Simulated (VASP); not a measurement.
# BaTiO3 (Pm-3m) in VASP: single point with PBE

Aim: the single point of BaTiO3 with PBE.

Everything below comes from runs of VASP 6.6.1. Logs are shortened: lines on timing, memory, paths and dates and some standing lists are left out, and cuts for length are marked.

### Step 1. The cell of the first run

The structure is cubic, space group Pm-3m (No. 221). The conventional cell has a = 4.019 Å, b = 4.019 Å, c = 4.019 Å, α = 90.00°, β = 90.00°, γ = 90.00°. Within 3.7 Å of Ba (site symmetry m-3m) lie 12 O at 2.84 Å and 8 Ti at 3.48 Å. Ti (site symmetry m-3m) has 6 O at 2.01 Å within 2.7 Å. O (site symmetry 4/mmm) has 2 Ti at 2.01 Å within 2.7 Å.

### Step 2. Single point, PBE

The input, INCAR:

```
SYSTEM = BaTiO3
  ALGO = Normal
  EDIFF = 1E-6
  ENCUT = 1340
  GGA = PE
  GGA_COMPAT = .False.
  ISIF = 2
  ISMEAR = 0
  LASPH = .True.
  LCHARG = .False.
  LREAL = .False.
  LWAVE = .False.
  NBANDS = 28
  NELM = 120
  PREC = Accurate
  SIGMA = 0.05
```

The input, KPOINTS:

```
k-points
0
Gamma
  6 6 6
  0 0 0
```

The input, POSCAR:

```
BaTiO3
1.0
    4.0192318615      0.0000000000      0.0000000000
    0.0000000000      4.0192318615      0.0000000000
    0.0000000000      0.0000000000      4.0192813204
Ba Ti O
1 1 3
Direct
    0.0000000000      0.0000000000      0.0000000000
    0.5000000000      0.5000000000      0.5000000000
    0.5000000000      0.5000000000      0.0000000000
    0.5000000000      0.0000000000      0.5000000000
    0.0000000000      0.5000000000      0.5000000000
```

Potentials or basis: VASP PAW PBE potentials, release 64 (Ba_sv, Ti_sv, O_h).

Launch:

```bash
cat potpaw_PBE.64/Ba_sv/POTCAR potpaw_PBE.64/Ti_sv/POTCAR potpaw_PBE.64/O_h/POTCAR > POTCAR
mpirun -np 1 vasp_std > vasp.out
```

OUTCAR:

```text
SYSTEM = BaTiO3
   EDIFF = 1E-6
   ENCUT = 1340
   GGA = PE
   ISIF = 2
   ISMEAR = 0
   LASPH = .True.
   LREAL = .False.
   NELM = 120
   PREC = Accurate

 ion  position               nearest neighbor table
   1  0.000  0.000  0.000-   3 2.84   3 2.84   3 2.84   3 2.84   5 2.84   4 2.84   5 2.84   5 2.84
                             5 2.84   4 2.84   4 2.84   4 2.84   2 3.48   2 3.48   2 3.48   2 3.48
   2  0.500  0.500  0.500-   4 2.01   5 2.01   4 2.01   5 2.01   3 2.01   3 2.01   1 3.48   1 3.48
                             1 3.48   1 3.48   1 3.48   1 3.48   1 3.48   1 3.48
   3  0.500  0.500  0.000-   2 2.01   2 2.01   1 2.84   1 2.84   1 2.84   1 2.84
   4  0.500  0.000  0.500-   2 2.01   2 2.01   1 2.84   1 2.84   1 2.84   1 2.84
   5  0.000  0.500  0.500-   2 2.01   2 2.01   1 2.84   1 2.84   1 2.84   1 2.84

  LATTYP: Found a simple tetragonal cell.
 ALAT       =     4.0192318615
 C/A-ratio  =     1.0000123056

  Lattice vectors:

 A1 = (   4.0192318615,   0.0000000000,   0.0000000000)
 A2 = (   0.0000000000,   4.0192318615,   0.0000000000)
 A3 = (   0.0000000000,   0.0000000000,   4.0192813204)

Analysis of symmetry for initial positions (statically):
=====================================================================
 Subroutine PRICEL returns:
 Original cell was already a primitive cell.

 Routine SETGRP: Setting up the symmetry group for a
 simple tetragonal supercell.

 Subroutine GETGRP returns: Found 16 space group operations
 (whereof 16 operations were pure point group operations)
 out of a pool of 16 trial point group operations.

The static configuration has the point symmetry D_4h.

Analysis of symmetry for dynamics (positions and initial velocities):
=====================================================================
 Subroutine PRICEL returns:
 Original cell was already a primitive cell.

 Routine SETGRP: Setting up the symmetry group for a
 simple tetragonal supercell.

 Subroutine GETGRP returns: Found 16 space group operations
 (whereof 16 operations were pure point group operations)
 out of a pool of 16 trial point group operations.

The dynamic configuration has the point symmetry D_4h.

 Subroutine INISYM returns: Found 16 space group operations
 (whereof 16 operations are pure point group operations),
 and found     1 'primitive' translations

[... 100 lines left out ...]
   EDIFF  = 0.1E-05   stopping-criterion for ELM
   LREAL  =      F    real-space projection
   EDIFFG = 0.1E-04   stopping-criterion for IOM
   NSW    =      0    number of steps for IOM
   IBRION =     -1    ionic relax: 0-MD 1-quasi-New 2-CG
   NFREE  =      0    steps in history (QN), initial steepest desc. (CG)
   ISIF   =      2    stress and relaxation
   ISYM   =      2    0-nonsym 1-usesym 2-fastsym
   POTIM  = 0.5000    time-step for ionic-motion
   TEBEG  =    0.0;   TEEND  =   0.0 temperature during run
   PSTRESS=    0.0 pullay stress
   NELECT =      40.0000    total number of electrons
   NUPDOWN=      -1.0000    fix difference up-down
   EMIN   =  10.00;   EMAX   =-10.00  energy-range for DOS
   EFERMI =   0.00;   METHOD = LEGACY
   ISMEAR =     0;   SIGMA  =   0.05  broadening in eV -4-tet -1-fermi 0-gaus
   EFERMI_NEDOS =   21; number of points for ismear=-14 and -15
   IALGO  =     38    algorithm
   IMIX   =      4    mixing-type and parameters
     AMIX     =   0.40;   BMIX     =  1.00
     AMIX_MAG =   1.60;   BMIX_MAG =  1.00
  volume/ion in A,a.u.               =      12.99        87.63
  Fermi-wavevector in a.u.,A,eV,Ry     =   1.392996  2.632381 26.401274  1.940439
  Thomas-Fermi vector in A             =   2.516685
   LORBIT       =      0    0 simple, 1 ext, 2 COOP (PROOUT), +10 PAW based schemes
   GGA     = PE    functional components
   LHFCALC =     F    Hartree Fock is set to
   AEXX    =    0.0000 exact exchange contribution
   IVDW    =     0    specifies the selected vdW correction
   LEPSILON=     F    determine dielectric tensor
   LRPA    =     F    only Hartree local field effects (RPA)
 non-spin polarized calculation
 Gauss-broadening in eV      SIGMA  =   0.05
  energy-cutoff  :     1340.00
  volume of cell :       64.93
 maximum number of plane-waves:      7262
 NGX is ok and might be reduce to    48

 number of electron      39.9999999 magnetization

 Free energy of the ion-electron system (eV)
  ---------------------------------------------------
  ext. energy  EPLUGINS =         0.00000000
  ---------------------------------------------------
  free energy    TOTEN  =       -40.00795506 eV

  energy without entropy =      -40.00795506  energy(sigma->0) =      -40.00795506

 E-fermi :   4.3357     XC(G=0): -11.1978

 val. band max:        4.0887673550   @ k =   0.5000   0.5000   0.5000
 cond. band min:       5.8111092142   @ k =   0.0000   0.0000   0.0000
 fundamental gap:      1.7223418592
 Fermi energy:         4.3356830496

 k-point     1 :       0.0000    0.0000    0.0000
  band No.  band energies     occupation
      1     -52.6020      2.00000
      2     -28.8057      2.00000
      3     -28.8057      2.00000
      4     -28.8057      2.00000
      5     -20.7489      2.00000
      6     -12.7712      2.00000
[... 733 lines left out ...]
     27      12.2009      0.00000
     28      13.4621      0.00000

 [... further k-points ...]

------------------------ aborting loop because EDIFF is reached ----------------------------------------

  FORCE on cell =-STRESS in cart. coord.  units (eV):
  Direction    XX          YY          ZZ          XY          YZ          ZX
  --------------------------------------------------------------------------------------
  -------------------------------------------------------------------------------------
  Total        0.6366233      0.6366233      0.6357597      0.0000000      0.0000000      0.0000000
  in kB       15.7093645     15.7093645     15.6880528      0.0000000      0.0000000      0.0000000
  external PRESSURE =      15.7022606 kB  Pullay stress =       0.0000000 kB

 VOLUME and BASIS-vectors are now :
 -----------------------------------------------------------------------------
  energy-cutoff  :     1340.00
  volume of cell :       64.93
      direct lattice vectors                 reciprocal lattice vectors
     4.019231861  0.000000000  0.000000000     0.248803760  0.000000000  0.000000000
     0.000000000  4.019231861  0.000000000     0.000000000  0.248803760  0.000000000
     0.000000000  0.000000000  4.019281320     0.000000000  0.000000000  0.248800699

 POSITION                                       TOTAL-FORCE (eV/Angst)
 -----------------------------------------------------------------------------------
      0.00000      0.00000      0.00000         0.000000      0.000000      0.000000
      2.00962      2.00962      2.00964         0.000000      0.000000      0.000000
      2.00962      2.00962      0.00000         0.000000      0.000000      0.000000
      2.00962      0.00000      2.00964         0.000000      0.000000      0.000000
      0.00000      2.00962      2.00964         0.000000      0.000000      0.000000
 -----------------------------------------------------------------------------------
    total drift:                                0.000000     -0.000000     -0.000000

  FREE ENERGIE OF THE ION-ELECTRON SYSTEM (eV)
  ---------------------------------------------------
  free  energy   TOTEN  =       -40.0079550619 eV

  energy  without entropy=      -40.0079550619  energy(sigma->0) =      -40.00795506
```

Wall time 4.4 min (1 thread of Intel Xeon Platinum 8259CL at 2.50GHz (Skylake/Cascade Lake), shared host); peak memory 0.52 GiB.

What came out:

| Item | Value |
| --- | --- |
| Free energy | -40.0080 eV |
| Pressure | 1.6 GPa |
| Band gap on the k mesh | 1.72 eV (least direct gap 1.88 eV) |

Levels at points of the mesh, in eV from the valence-band top:
```tsv
k point	band 17	band 18	band 19	band 20	band 21	band 22	band 23	band 24
(0.00, 0.00, 0.00)	-1.07	-0.16	-0.16	-0.16	1.72	1.72	1.72	3.82
(0.50, 0.00, 0.00)	-1.81	-1.81	-0.71	-0.71	1.88	3.42	3.42	3.83
(0.50, 0.50, 0.00)	-1.72	-0.88	-0.88	-0.09	3.43	3.43	3.84	4.65
(0.00, 0.00, 0.50)	-1.81	-1.81	-0.71	-0.71	1.88	3.42	3.42	3.83
(0.50, 0.00, 0.50)	-1.72	-0.88	-0.88	-0.09	3.43	3.43	3.84	4.65
(0.50, 0.50, 0.50)	-2.41	0.00	0.00	0.00	4.08	4.08	4.08	6.67
```

Caveat: spin-orbit coupling is left out, which moves the levels of the heavy elements.
